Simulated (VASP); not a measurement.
Set up this calculation in VASP 6.6.1, as the native input.

| Item | Value |
| --- | --- |
| Task | relaxation of cell and atoms |
| Functional | PBE |
| Potentials or basis | VASP PAW PBE potentials, release 64 (Sr_sv, Al, O) |
| Cutoff | 600 eV |
| k mesh | 6 × 6 × 4 |
| Occupations | gaussian, width 0.1 eV |
| Spin | no spin polarisation |
| Dipole correction | no |
| Further INCAR settings | ALGO = Normal; EDIFF = 1e-07; IBRION = 2; EDIFFG = -0.04; NSW = 90; ISIF = 3 |

The structure of SrAl2O2 lies in POSCAR:

```
SrAl2O2
1.0
    3.9379397600      0.0000000000      0.0000000000
   -1.9689698800      3.4103558700      0.0000000000
    0.0000000000      0.0000000000      6.5568688900
Sr Al O
1 2 2
Direct
    0.0000000000      0.0000000000      0.0000000000
    0.3333333300      0.6666666700      0.6194559900
    0.6666666700      0.3333333300      0.3805440100
    0.3333333300      0.6666666700      0.2381086100
    0.6666666700      0.3333333300      0.7618913900
```

The cell was generated, and may not be a known phase.

One way to write it, as run:

INCAR

```
SYSTEM = SrAl2O2
ALGO     = Normal         ! electronic algorithm
EDIFF    = 1E-7           ! SCF threshold, eV
EDIFFG   = -0.04          ! ionic threshold
ENCUT    = 600            ! plane-wave cutoff, eV
GGA      = PE             ! functional
IBRION   = 2              ! ionic algorithm
ISIF     = 3              ! what is computed and relaxed
ISMEAR   = 0              ! smearing method
LASPH    = .TRUE.         ! aspherical terms in the spheres
LCHARG   = .FALSE.        ! write CHGCAR
LREAL    = .FALSE.        ! projectors in reciprocal space
LWAVE    = .FALSE.        ! write WAVECAR
NELM     = 60             ! most SCF steps
NSW      = 90             ! ionic steps
PREC     = Accurate       ! precision mode
SIGMA    = 0.1            ! smearing width, eV
```

KPOINTS

```
k-points
0
G
  6 6 4
  0 0 0
```

Potentials or basis: VASP PAW PBE potentials, release 64 (Sr_sv, Al, O).

The run is started by

```sh
$ cat potpaw_PBE.64/Sr_sv/POTCAR potpaw_PBE.64/Al/POTCAR potpaw_PBE.64/O/POTCAR > POTCAR
$ mpirun -np 1 vasp_std > vasp.out
```

It gave:

```json
{
  "Relaxed volume": "13.55 Å³/atom",
  "Relaxed cell": "a = 3.078 Å, b = 3.078 Å, c = 8.256 Å, α = 90.00°, β = 90.00°, γ = 120.00°",
  "Space group after relaxing (to 0.1 Å)": "P-3m1 (No. 164)",
  "Pressure after relaxing": "-0.2 GPa",
  "Largest force after relaxing": "0.018 eV/Å",
  "Band gap on the k mesh": "zero (bands 14 and 15 overlap by 2.28 eV)"
}
```

Caveat: the volume moved by over 15 % at a fixed basis, so the end points are rough.

Wall time 35 min on 1 thread of Intel Xeon 8259CL, on a shared host, peak memory 0.27 GiB.
